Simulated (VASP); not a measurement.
A run of VASP 6.6.1 is set up as follows.

File INCAR:

```
SYSTEM = InP
ALGO = Normal
DIPOL = 0.5 0.5 0.500
EDIFF = 1E-6
ENCUT = 400
GGA = PE
GGA_COMPAT = .False.
IDIPOL = 3
ISIF = 2
ISMEAR = 0
LASPH = .True.
LCHARG = .False.
LDIPOL = .True.
LREAL = .False.
LWAVE = .False.
NBANDS = 16
NELM = 120
NELMDL = -8
PREC = Accurate
SIGMA = 0.02
```

File KPOINTS:

```
k-points
0
Gamma
  9 9 1
  0 0 0
```

The input POSCAR:

```
InP
1.0
    4.2300000000      0.0000000000      0.0000000000
   -2.1150000000      3.6632874580      0.0000000000
    0.0000000000      0.0000000000     28.0000000000
In P
1 1
Direct
    0.3333333333      0.6666666667      0.5153035714
    0.6666666667      0.3333333333      0.4846964286
```

Potentials or basis: VASP PAW PBE potentials, release 64 (In_d, P).

Launch:

```console
$ cat potpaw_PBE.64/In_d/POTCAR potpaw_PBE.64/P/POTCAR > POTCAR
$ mpirun -np 1 vasp_std > vasp.out
```

(1) Predict the largest force.

(2) Estimate the band gap on the k mesh.

Results:

(1) 0.988 eV/Å.

(2) 1.27 eV.

Caveat: spin-orbit coupling is left out, which moves the levels of the heavy elements.

Time and hardware: the PBE single point behind this (2 atoms in its input) needed 2.3 min of wall time on one MPI rank of Intel Xeon 8481C. The host was shared, so the time is rough.
